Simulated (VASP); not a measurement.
Input of a VASP 6.6.1 run:

Contents of INCAR:

```
ALGO = Normal
EDIFF = 1E-6
ENCUT = 600
GGA = PE
GGA_COMPAT = False
ISIF = 2
ISMEAR = 0
LASPH = True
LCHARG = False
LMAXMIX = 6
LREAL = False
LWAVE = False
NBANDS = 33
NELM = 200
PREC = Accurate
SIGMA = 0.2
```

KPOINTS

```
k-points
0
Gamma
  6 6 4
```

The input POSCAR:

```
ErAgC
1.0
   -2.0037557653      3.4706067915      0.0000000000
    0.0000000000      0.0000000000      4.1005647686
    6.0112672960      3.4706067915      0.0000000000
Er Ag C
2 2 2
Direct
    1.0000000000      0.0000000000      0.0000000000
    0.5000000000      0.0000000000      0.5000000000
    0.0000000000      0.5000000000      0.3333333333
    0.5000000000      0.5000000000      0.8333333333
    0.5000000000      0.0000000000      0.1666666667
    0.0000000000      0.0000000000      0.6666666667
```

Potentials or basis: VASP PAW PBE potentials, release 64 (Er_3, Ag, C), 4f in core.

The run is started by

```sh
$ cat potpaw_PBE.64/Er_3/POTCAR potpaw_PBE.64/Ag/POTCAR potpaw_PBE.64/C/POTCAR > POTCAR
$ mpirun -np 1 vasp_std > vasp.out
```

Problem. What does it give for the largest force?

Solution. 0.013 eV/Å.

Problem. Estimate the band gap on the k mesh.

Solution. Zero (bands 24 and 25 overlap by 0.49 eV).

Problem. What does it give for the pressure?

Solution. 0.5 GPa.

Forces in eV/Å, atoms in the order of the input:
```
Er  -0.004 -0.003  0.000
Er  -0.004 -0.003  0.000
Ag  -0.007 -0.004  0.000
Ag  -0.007 -0.004  0.000
C    0.011  0.007  0.000
C    0.011  0.007  0.000
```

Caveat: spin-orbit coupling is left out, which moves the levels of the heavy elements; the 4f electrons are frozen in the core, so they carry no moment and show no levels. Spin polarisation is off, so any magnetic state and its effect on volume and gap are missing.

The PBE single point behind this (6 atoms in its input) needed 2 min of wall time on one MPI rank of Intel Xeon 6975P-C (Granite Rapids). The host was shared with other jobs, which can slow a run.
